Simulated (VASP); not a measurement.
# ZrSnI6 (R-3) in VASP: settings compared

Aim: see how the results for ZrSnI6 move with the level of theory and the settings. Levels: PBEsol, r2SCAN+rVV10. Tasks: single point.

Everything below comes from runs of VASP 6.6.1. Logs are shortened: lines on timing, memory, paths and dates and some standing lists are left out, and cuts for length are marked.

### 1 The cell of the first run

Symmetry: R-3, No. 148, trigonal system. The conventional cell has a = 7.321 Å, b = 7.321 Å, c = 19.954 Å, α = 90.00°, β = 90.00°, γ = 120.00°. Zr (site symmetry -3) has 6 I at 2.84 Å within 3.7 Å. Sn (site symmetry -3) has 6 I at 3.14 Å within 4.1 Å. I (site symmetry 1) has 1 Zr at 2.84 Å and 1 Sn at 3.14 Å within 3.7 Å.

### 2 Single point, PBEsol

File INCAR:

```
PREC     = Accurate       # precision mode
ENCUT    = 520            # plane-wave cutoff, eV
EDIFF    = 1E-6           # SCF threshold, eV
ISMEAR   = -1             # smearing method
SIGMA    = 0.03           # smearing width, eV
LREAL    = False          # projectors in reciprocal space
LASPH    = True           # aspherical terms in the spheres
NELM     = 100            # most SCF steps
ALGO     = Normal         # electronic algorithm
ISIF     = 2              # what is computed and relaxed
LWAVE    = False          # write WAVECAR
LCHARG   = False          # write CHGCAR
GGA      = PS             # functional
NBANDS   = 44             # bands
```

File KPOINTS:

```
regular mesh
0
Gamma
  4 4 4
```

File POSCAR:

```
ZrSnI6
1.0
    3.6604094287      2.1133383659      6.6513465571
   -3.6604094287      2.1133383659      6.6513465571
    0.0000000000     -4.2266767412      6.6513465541
Zr Sn I
1 1 6
Direct
    0.0000000000      0.0000000000      0.0000000000
    0.5000000000      0.5000000000      0.5000000000
    0.5877640785      0.2273779012     -0.0562563850
    0.2273779012     -0.0562563850      0.5877640785
    1.0562563850      0.4122359215      0.7726220988
    0.7726220988      1.0562563850      0.4122359215
    0.4122359215      0.7726220988      1.0562563850
   -0.0562563850      0.5877640785      0.2273779012
```

Potentials or basis: VASP PAW PBE potentials, release 64 (Zr_sv, Sn_d, I).

The run is started by

```sh
cat potpaw_PBE.64/Zr_sv/POTCAR potpaw_PBE.64/Sn_d/POTCAR potpaw_PBE.64/I/POTCAR > POTCAR
mpirun -np 1 vasp_std > vasp.out
```

OUTCAR:

```text
PREC = Accurate
   ENCUT = 520
   EDIFF = 1E-6
   ISMEAR = -1
   LREAL = False
   LASPH = True
   NELM = 100
   ISIF = 2
   GGA = PS

 ion  position               nearest neighbor table
   1  0.000  0.000  0.000-   3 2.84   7 2.84   6 2.84   4 2.84   5 2.84   8 2.84
   2  0.500  0.500  0.500-   4 3.14   6 3.14   3 3.14   7 3.14   5 3.14   8 3.14
   3  0.588  0.227  0.944-   1 2.84   2 3.14
   4  0.227  0.944  0.588-   1 2.84   2 3.14
   5  0.056  0.412  0.773-   1 2.84   2 3.14
   6  0.773  0.056  0.412-   1 2.84   2 3.14
   7  0.412  0.773  0.056-   1 2.84   2 3.14
   8  0.944  0.588  0.227-   1 2.84   2 3.14

  LATTYP: Found a trigonal (rhomboedric) cell.
 ALAT       =     7.8806857098
 COS(alpha) =     0.5685193633

  Lattice vectors:

 A1 = (   3.6604094287,   2.1133383659,   6.6513465571)
 A2 = (  -3.6604094287,   2.1133383659,   6.6513465571)
 A3 = (   0.0000000000,  -4.2266767412,   6.6513465541)

Analysis of symmetry for initial positions (statically):
=====================================================================
 Subroutine PRICEL returns:
 Original cell was already a primitive cell.

 Routine SETGRP: Setting up the symmetry group for a
 trigonal (rhombohedral) supercell.

 Subroutine GETGRP returns: Found  6 space group operations
 (whereof  6 operations were pure point group operations)
 out of a pool of 12 trial point group operations.

The static configuration has the point symmetry S_6 .

Analysis of symmetry for dynamics (positions and initial velocities):
=====================================================================
 Subroutine PRICEL returns:
 Original cell was already a primitive cell.

 Routine SETGRP: Setting up the symmetry group for a
 trigonal (rhombohedral) supercell.

 Subroutine GETGRP returns: Found  6 space group operations
 (whereof  6 operations were pure point group operations)
 out of a pool of 12 trial point group operations.

The dynamic configuration has the point symmetry S_6 .

 Subroutine INISYM returns: Found  6 space group operations
 (whereof  6 operations are pure point group operations),
 and found     1 'primitive' translations

----------------------------------------------------------------------------------------

                                     Primitive cell

  volume of cell :     308.7163

  direct lattice vectors                    reciprocal lattice vectors
     3.660409429  2.113338366  6.651346557     0.136596741  0.078864165  0.050115166
    -3.660409429  2.113338366  6.651346557    -0.136596741  0.078864165  0.050115166
     0.000000000 -4.226676741  6.651346554     0.000000000 -0.157728331  0.050115165

  length of vectors
     7.880685710  7.880685710  7.880685710     0.165498508  0.165498508  0.165498508

  position of ions in fractional coordinates (direct lattice)
     0.000000000  0.000000000  0.000000000
     0.500000000  0.500000000  0.500000000
     0.587764079  0.227377901  0.943743615
     0.227377901  0.943743615  0.587764079
     0.056256385  0.412235921  0.772622099
     0.772622099  0.056256385  0.412235921
     0.412235921  0.772622099  0.056256385
     0.943743615  0.587764079  0.227377901

  ion indices of the primitive-cell ions
   primitive index   ion index
                 1           1
                 2           2
                 3           3
                 4           4
                 5           5
                 6           6
                 7           7
                 8           8

----------------------------------------------------------------------------------------

 KPOINTS: regular mesh

Automatic generation of k-mesh.
 Grid dimensions read from file:
 generate k-points for:    4    4    4

 Generating k-lattice:

  Cartesian coordinates                     Fractional coordinates (reciprocal lattice)
     0.034149185  0.019716041  0.012528791     0.250000000  0.000000000  0.000000000
    -0.034149185  0.019716041  0.012528791     0.000000000  0.250000000  0.000000000
     0.000000000 -0.039432083  0.012528791     0.000000000  0.000000000  0.250000000

  Length of vectors
     0.041374627  0.041374627  0.041374627

  Shift w.r.t. Gamma in fractional coordinates (k-lattice)
     0.000000000  0.000000000  0.000000000

 Subroutine IBZKPT returns following result:
 ===========================================

 Found     14 irreducible k-points:

 Following reciprocal coordinates:
            Coordinates               Weight
  0.000000  0.000000  0.000000      1.000000
  0.250000 -0.000000  0.000000      6.000000
  0.500000 -0.000000  0.000000      3.000000
  0.250000  0.250000  0.000000      6.000000
  0.500000  0.250000 -0.000000      6.000000
  0.500000 -0.000000 -0.250000      6.000000
 -0.250000  0.250000  0.000000      6.000000
  0.500000  0.500000  0.000000      3.000000
  0.250000  0.250000  0.250000      2.000000
  0.500000  0.250000  0.250000      6.000000
 -0.250000  0.250000  0.250000      6.000000
  0.500000  0.500000  0.250000      6.000000
 -0.250000  0.500000  0.250000      6.000000
  0.500000  0.500000  0.500000      1.000000
   k-points           NKPTS =     14   k-points in BZ     NKDIM =     14   number of bands    NBANDS=     44
   number of dos      NEDOS =    301   number of ions     NIONS =      8
   total plane-waves  NPLWV = 216000
   dimension x,y,z NGX =    60 NGY =   60 NGZ =   60
   dimension x,y,z NGXF=   120 NGYF=  120 NGZF=  120
   ions per type =               1   1   6
   NGX,Y,Z   is equivalent  to a cutoff of  12.66, 12.66, 12.66 a.u.
   NGXF,Y,Z  is equivalent  to a cutoff of  25.31, 25.31, 25.31 a.u.
 SYSTEM =  unknown system
   PREC   = accura    normal or accurate (medium, high low for compatibility)
   ISTART =      0    job   : 0-new  1-cont  2-samecut
   ICHARG =      2    charge: 1-file 2-atom 10-const
   ISPIN  =      1    spin polarized calculation?
   LNONCOLLINEAR =      F non collinear calculations
   LSORBIT =      F    spin-orbit coupling
   LASPH  =      T    aspherical Exc in radial PAW
   ENCUT  =  520.0 eV  38.22 Ry    6.18 a.u.  14.65 14.65 14.65*2*pi/ulx,y,z
   NELM   =    100;   NELMIN=  2; NELMDL= -5     # of ELM steps
   EDIFF  = 0.1E-05   stopping-criterion for ELM
   LREAL  =      F    real-space projection
   EDIFFG = 0.1E-04   stopping-criterion for IOM
   NSW    =      0    number of steps for IOM
   IBRION =     -1    ionic relax: 0-MD 1-quasi-New 2-CG
   NFREE  =      0    steps in history (QN), initial steepest desc. (CG)
   ISIF   =      2    stress and relaxation
   ISYM   =      2    0-nonsym 1-usesym 2-fastsym
   POTIM  = 0.5000    time-step for ionic-motion
   TEBEG  =    0.0;   TEEND  =   0.0 temperature during run
   PSTRESS=    0.0 pullay stress
   NELECT =      68.0000    total number of electrons
   NUPDOWN=      -1.0000    fix difference up-down
   EMIN   =  10.00;   EMAX   =-10.00  energy-range for DOS
   EFERMI =   0.00;   METHOD = LEGACY
   ISMEAR =    -1;   SIGMA  =   0.03  broadening in eV -4-tet -1-fermi 0-gaus
   EFERMI_NEDOS =   21; number of points for ismear=-14 and -15
   IALGO  =     38    algorithm
   IMIX   =      4    mixing-type and parameters
     AMIX     =   0.40;   BMIX     =  1.00
     AMIX_MAG =   1.60;   BMIX_MAG =  1.00
  volume/ion in A,a.u.               =      38.59       260.42
  Fermi-wavevector in a.u.,A,eV,Ry     =   0.988685  1.868344 13.299669  0.977498
  Thomas-Fermi vector in A             =   2.120230
   LORBIT       =      0    0 simple, 1 ext, 2 COOP (PROOUT), +10 PAW based schemes
   GGA     = PS    functional components
   LHFCALC =     F    Hartree Fock is set to
   AEXX    =    0.0000 exact exchange contribution
   IVDW    =     0    specifies the selected vdW correction
   LEPSILON=     F    determine dielectric tensor
   LRPA    =     F    only Hartree local field effects (RPA)
 non-spin polarized calculation
  energy-cutoff  :      520.00
  volume of cell :      308.72
 maximum number of plane-waves:      8336
 NGX is ok and might be reduce to    60

 number of electron      67.9999995 magnetization

 Free energy of the ion-electron system (eV)
  ---------------------------------------------------
  ext. energy  EPLUGINS =         0.00000000
  ---------------------------------------------------
  free energy    TOTEN  =       -29.54864193 eV

  energy without entropy =      -29.54864191  energy(sigma->0) =      -29.54864192

 E-fermi :   3.8333     XC(G=0):  -8.5722

 val. band max:        3.3404405629   @ k =   0.2500  -0.0000   0.0000
 cond. band min:       4.3048645339   @ k =   0.5000  -0.0000   0.0000
 fundamental gap:      0.9644239711
 Fermi energy:         3.8333393306

 k-point     1 :       0.0000    0.0000    0.0000
  band No.  band energies     occupation
      1     -46.1907      2.00000
      2     -24.2218      2.00000
      3     -24.2218      2.00000
      4     -24.2190      2.00000
      5     -17.7106      2.00000
      6     -17.7106      2.00000
[... 36 lines left out ...]
     43       8.5756      0.00000
     44       9.1417      0.00000

 k-point     2 :       0.2500   -0.0000    0.0000
  band No.  band energies     occupation
      1     -46.1907      2.00000
      2     -24.2218      2.00000
      3     -24.2218      2.00000
      4     -24.2190      2.00000
      5     -17.7106      2.00000
      6     -17.7106      2.00000
[... 36 lines left out ...]
     43       9.2452      0.00000
     44       9.3735      0.00000

 k-point     3 :       0.5000   -0.0000    0.0000
  band No.  band energies     occupation
      1     -46.1907      2.00000
      2     -24.2218      2.00000
      3     -24.2218      2.00000
      4     -24.2190      2.00000
      5     -17.7106      2.00000
      6     -17.7106      2.00000
[... 36 lines left out ...]
     43       9.0073      0.00000
     44       9.2716      0.00000

 k-point     4 :       0.2500    0.2500    0.0000
  band No.  band energies     occupation
      1     -46.1907      2.00000
      2     -24.2218      2.00000
      3     -24.2218      2.00000
      4     -24.2190      2.00000
      5     -17.7106      2.00000
      6     -17.7106      2.00000
[... 412 lines left out ...]
     43       8.7177      0.00000
     44       9.3552      0.00000

 k-point    13 :      -0.2500    0.5000    0.2500
  band No.  band energies     occupation
      1     -46.1907      2.00000
      2     -24.2218      2.00000
      3     -24.2218      2.00000
      4     -24.2190      2.00000
      5     -17.7106      2.00000
      6     -17.7106      2.00000
[... 36 lines left out ...]
     43       8.6966      0.00000
     44       9.1416      0.00000

 k-point    14 :       0.5000    0.5000    0.5000
  band No.  band energies     occupation
      1     -46.1907      2.00000
      2     -24.2218      2.00000
      3     -24.2218      2.00000
      4     -24.2191      2.00000
      5     -17.7106      2.00000
      6     -17.7106      2.00000
[... 36 lines left out ...]
     43       8.7032      0.00000
     44       8.8384      0.00000

------------------------ aborting loop because EDIFF is reached ----------------------------------------

  FORCE on cell =-STRESS in cart. coord.  units (eV):
  Direction    XX          YY          ZZ          XY          YZ          ZX
  --------------------------------------------------------------------------------------
  -------------------------------------------------------------------------------------
  Total        0.0417381      0.0417381      0.0535016      0.0000005     -0.0000000     -0.0000000
  in kB        0.2166128      0.2166128      0.2776629      0.0000024     -0.0000000     -0.0000000
  external PRESSURE =       0.2369628 kB  Pullay stress =       0.0000000 kB

 VOLUME and BASIS-vectors are now :
 -----------------------------------------------------------------------------
  energy-cutoff  :      520.00
  volume of cell :      308.72
      direct lattice vectors                 reciprocal lattice vectors
     3.660409429  2.113338366  6.651346557     0.136596741  0.078864165  0.050115166
    -3.660409429  2.113338366  6.651346557    -0.136596741  0.078864165  0.050115166
     0.000000000 -4.226676741  6.651346554     0.000000000 -0.157728331  0.050115165

 POSITION                                       TOTAL-FORCE (eV/Angst)
 -----------------------------------------------------------------------------------
      0.00000      0.00000      0.00000         0.000000      0.000000      0.000000
      0.00000     -0.00000      9.97702        -0.000000      0.000000      0.000000
      1.31916     -2.26623     11.69896        -0.006942     -0.000456     -0.005893
     -2.62219     -0.00931     11.69896         0.003076      0.006240     -0.005893
     -1.30303     -2.27554      8.25508        -0.003866      0.005784      0.005893
      2.62219      0.00931      8.25508        -0.003076     -0.006240      0.005893
     -1.31916      2.26623      8.25508         0.006942      0.000456      0.005893
      1.30303      2.27554     11.69896         0.003866     -0.005784     -0.005893
 -----------------------------------------------------------------------------------
    total drift:                                0.000000      0.000000      0.000000

  FREE ENERGIE OF THE ION-ELECTRON SYSTEM (eV)
  ---------------------------------------------------
  free  energy   TOTEN  =       -29.5486419255 eV

  energy  without entropy=      -29.5486419111  energy(sigma->0) =      -29.54864192
```

Run time: 2.2 min. Hardware: 1 thread of AMD EPYC 9R45 (Zen 5), shared host; peak memory 0.57 GiB.

Results:

```
Free energy            : -29.5486 eV
Pressure               : 0.0 GPa
Largest force          : 0.009 eV/Å
Band gap on the k mesh : 0.96 eV (least direct gap 1.22 eV)
```

Forces in eV/Å, atoms in the order of the input:
```
Zr   0.000  0.000  0.000
Sn   0.000  0.000  0.000
I   -0.007  0.000 -0.006
I    0.003  0.006 -0.006
I   -0.004  0.006  0.006
I   -0.003 -0.006  0.006
I    0.007  0.000  0.006
I    0.004 -0.006 -0.006
```

Levels at points of the mesh, in eV from the valence-band top:
```tsv
k point	band 30	band 31	band 32	band 33	band 34	band 35	band 36	band 37	band 38	band 39
(0.00, 0.00, 0.00)	-0.82	-0.46	-0.46	-0.25	-0.20	1.48	1.65	1.65	2.84	3.07
(0.50, 0.00, 0.00)	-1.13	-0.99	-0.89	-0.51	-0.26	0.96	1.35	1.69	2.59	3.04
(0.50, 0.50, 0.00)	-1.13	-0.92	-0.71	-0.65	-0.31	1.50	1.88	1.97	2.90	3.24
(0.50, 0.50, 0.50)	-0.89	-0.89	-0.62	-0.62	-0.28	1.33	1.33	1.60	2.95	2.95
```

Caveat: the PAW data sets were made with another functional, which shifts forces and pressure a little; spin-orbit coupling is left out, which moves the levels of the heavy elements. A k mesh can miss the band edges.

### 3 Single point, r2SCAN+rVV10

This run uses another cell than the first one, of 39.49 Å³/atom.

File POSCAR:

```
ZrSnI6
1.0
    3.6801715605      2.1247480379      6.7337111582
   -3.6801715605      2.1247480379      6.7337111582
    0.0000000000     -4.2494960854      6.7337111552
Zr Sn I
1 1 6
Direct
    0.0000000000      0.0000000000      0.0000000000
    0.5000000000      0.5000000000      0.5000000000
    0.5880871320      0.2284006375     -0.0573337392
    0.2284006375     -0.0573337392      0.5880871320
    1.0573337392      0.4119128680      0.7715993625
    0.7715993625      1.0573337392      0.4119128680
    0.4119128680      0.7715993625      1.0573337392
   -0.0573337392      0.5880871320      0.2284006375
```

File INCAR.step1:

```
PREC = Accurate
ENCUT = 520
ISMEAR = -1
SIGMA = 0.03
LREAL = F
LASPH = T
NELM = 60
NBANDS = 44
GGA = PE
ALGO = Normal
EDIFF = 1E-4
LWAVE = T
LCHARG = F
```

File INCAR.step2:

```
PREC = Accurate
ENCUT = 520
EDIFF = 1E-7
ISMEAR = -1
SIGMA = 0.03
LREAL = F
LASPH = T
NELM = 60
ALGO = Normal
ISIF = 2
LWAVE = F
LCHARG = F
METAGGA = R2SCAN
LMIXTAU = T
LUSE_VDW = T
IVDW_NL = 2
BPARAM = 11.95
CPARAM = 0.0093
NBANDS = 44
ISTART = 1
```

File KPOINTS:

```
Automatic mesh
0
Gamma
  4 4 4
```

Potentials or basis: VASP PAW PBE potentials, release 64 (Zr_sv, Sn_d, I).

The run is started by

```sh
cat potpaw_PBE.64/Zr_sv/POTCAR potpaw_PBE.64/Sn_d/POTCAR potpaw_PBE.64/I/POTCAR > POTCAR
cp INCAR.step1 INCAR
mpirun -np 1 vasp_std > vasp.out
cp INCAR.step2 INCAR
mpirun -np 1 vasp_std > vasp.out
```

Run time: 12 min. Hardware: 1 thread of AMD EPYC 9R45 (Zen 5), shared host; peak memory 1.3 GiB.

Results (log left out):

* Free energy: -199.5383 eV
* Pressure: 0.1 GPa
* Largest force: 0.012 eV/Å
* Band gap on the k mesh: 1.21 eV (least direct gap 1.46 eV)

Forces on the atoms (eV/Å):
```
Zr   0.000  0.000  0.000
Sn   0.000  0.000  0.000
I   -0.004 -0.006  0.010
I   -0.003  0.007  0.010
I   -0.007  0.001 -0.010
I    0.003 -0.007 -0.010
I    0.004  0.006 -0.010
I    0.007 -0.001  0.010
```

Levels at points of the mesh, in eV from the valence-band top:
```csv
k point,band 32,band 33,band 34,band 35,band 36,band 37
"(0.00, 0.00, 0.00)",-0.53,-0.36,-0.16,1.72,1.85,1.85
"(0.50, 0.00, 0.00)",-0.91,-0.59,-0.25,1.21,1.59,1.87
"(0.50, 0.50, 0.00)",-0.75,-0.73,-0.33,1.72,2.07,2.16
"(0.50, 0.50, 0.50)",-0.68,-0.68,-0.26,1.54,1.54,1.84
```

Caveat: the PAW data sets were made with another functional, which shifts forces and pressure a little; spin-orbit coupling is left out, which moves the levels of the heavy elements. A k mesh can miss the band edges.
